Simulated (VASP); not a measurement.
A run of VASP 6.6.1:

INCAR

```
PREC = Accurate ; ENCUT = 600
EDIFF = 1E-6 ; ISMEAR = 0
SIGMA = 0.2 ; LREAL = F
LASPH = T ; NELM = 120
ALGO = Normal ; ISIF = 2
LWAVE = F ; LCHARG = F
GGA = PE ; NBANDS = 26
GGA_COMPAT = F
```

KPOINTS

```
Automatic mesh
0
Gamma
  4 4 4
```

Contents of POSCAR:

```
HfB5C2
1.0
    1.8024548045      1.0406477666      5.7756992846
   -1.8024548045      1.0406477666      5.7756992846
    0.0000000000     -2.0812955332      5.7756992846
Hf B C
1 5 2
Direct
    0.0000000000      0.0000000000      0.0000000000
    0.8595489640      0.8595489640      0.8595489640
    0.1404510360      0.1404510360      0.1404510360
    0.5000000000      0.5000000000      0.5000000000
    0.7627137400      0.7627137400      0.7627137400
    0.2372862600      0.2372862600      0.2372862600
    0.4121697140      0.4121697140      0.4121697140
    0.5878302860      0.5878302860      0.5878302860
```

Potentials or basis: VASP PAW PBE potentials, release 64 (Hf_pv, B, C).

Command:

```bash
$ cat potpaw_PBE.64/Hf_pv/POTCAR potpaw_PBE.64/B/POTCAR potpaw_PBE.64/C/POTCAR > POTCAR
$ mpirun -np 1 vasp_std > vasp.out
```

Hardware: 1 thread of Intel Xeon 8481C (shared host).

Q: Estimate the wall time of this run.

A: Run time: 92 s on 1 thread of Intel Xeon 8481C, with other jobs on the host, peak memory 0.36 GiB. Counts: scf iterations 13, k points 13.
